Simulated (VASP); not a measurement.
# GaAs: single point with r2SCAN

Crystal: GaAs.

```
Ga As
1.0
     0.00000    2.82594    2.82594
     2.82594    0.00000    2.82594
     2.82594    2.82594    0.00000
Ga As
1 1
Direct
  0.00000 0.00000 0.00000
  0.25000 0.25000 0.25000
```

```json
{
 "Program": "VASP 6.6.1",
 "Task": "single point",
 "Functional": "r2SCAN",
 "Potentials or basis": "VASP PAW PBE potentials, release 64 (Ga_d, As)",
 "Cutoff": "520 eV",
 "k mesh": "6 × 6 × 6",
 "Occupations": "gaussian, width 0.05 eV",
 "Spin": "no spin polarisation",
 "Dipole correction": "no",
 "Further INCAR settings": "ALGO = Normal; EDIFF = 1e-06; NBANDS = 16"
}
```

The pressure is 0.7 GPa and the band gap on the k mesh is 1.00 eV.

Levels at points of the mesh, in eV from the valence-band top:
| k point | band 7 | band 8 | band 9 | band 10 | band 11 | band 12 |
| --- | --- | --- | --- | --- | --- | --- |
| (0.00, 0.00, 0.00) | 0.00 | 0.00 | 0.00 | 1.00 | 4.04 | 4.04 |
| (0.50, 0.00, 0.00) | -6.82 | -1.19 | -1.19 | 1.36 | 4.98 | 4.98 |
| (0.50, 0.50, 0.00) | -7.00 | -2.78 | -2.78 | 1.75 | 1.95 | 10.87 |

Run time: 39 s on 1 thread of AMD EPYC 7R13 Processor (Zen 3) (shared host), peak memory 0.14 GiB.

Caveat: the PAW data sets were made with another functional, which shifts forces and pressure a little. A k mesh can miss the band edges.
